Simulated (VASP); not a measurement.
Wanted: the native input for a VASP 6.6.1 run.

| Item | Value |
| --- | --- |
| Task | single point |
| Functional | PBE |
| Potentials or basis | VASP PAW PBE potentials, release 64 (I) |
| Cutoff | 520 eV |
| k mesh | 18 × 18 × 18 |
| Occupations | gaussian, width 0.1 eV |
| Spin | no spin polarisation |
| Dipole correction | no |
| Further INCAR settings | ALGO = Fast; EDIFF = 1e-06; NBANDS = 10 |

The structure of I lies in POSCAR:

```
I
1.0
   -1.5270078605      1.5270078605      4.2822084166
    1.5270078605     -1.5270078605      4.2822084166
    1.5270078605      1.5270078605     -4.2822084166
I
1
Direct
    0.0000000000      0.0000000000      0.0000000000
```

This cell differs from its parent crystal: strained.

These files were run (other wordings do the same):

INCAR

```
PREC     = Accurate       # precision mode
ENCUT    = 520            # plane-wave cutoff, eV
EDIFF    = 1E-6           # SCF threshold, eV
ISMEAR   = 0              # smearing method
SIGMA    = 0.1            # smearing width, eV
LREAL    = F              # projectors in reciprocal space
LASPH    = T              # aspherical terms in the spheres
NELM     = 100            # most SCF steps
ALGO     = Fast           # electronic algorithm
ISIF     = 2              # what is computed and relaxed
LWAVE    = F              # write WAVECAR
LCHARG   = T              # write CHGCAR
GGA      = PE             # functional
LELF     = T              # ELF
LVHAR    = T            
NBANDS   = 10             # bands
```

KPOINTS

```
regular mesh
0
Gamma
  18 18 18
```

Potentials or basis: VASP PAW PBE potentials, release 64 (I).

Run with:

```console
$ cat potpaw_PBE.64/I/POTCAR > POTCAR
$ mpirun -np 1 vasp_std > vasp.out
```

Results of the run:

```json
{
 "Pressure": "5.8 GPa",
 "Band gap on the k mesh": "zero (an odd number of electrons rules out a gap without spin polarisation)"
}
```

Caveat: the cell differs from its parent crystal (strained); the stress differs along the axes, from 0 to 9 GPa; spin-orbit coupling is left out, which moves the levels of the heavy elements; an odd number of electrons without spin polarisation forces a metal; a magnetic or distorted state may lie lower.

Wall time 7.3 min on 1 thread of Oxide Virtual Turin-like Processor (shared host), peak memory 0.31 GiB.
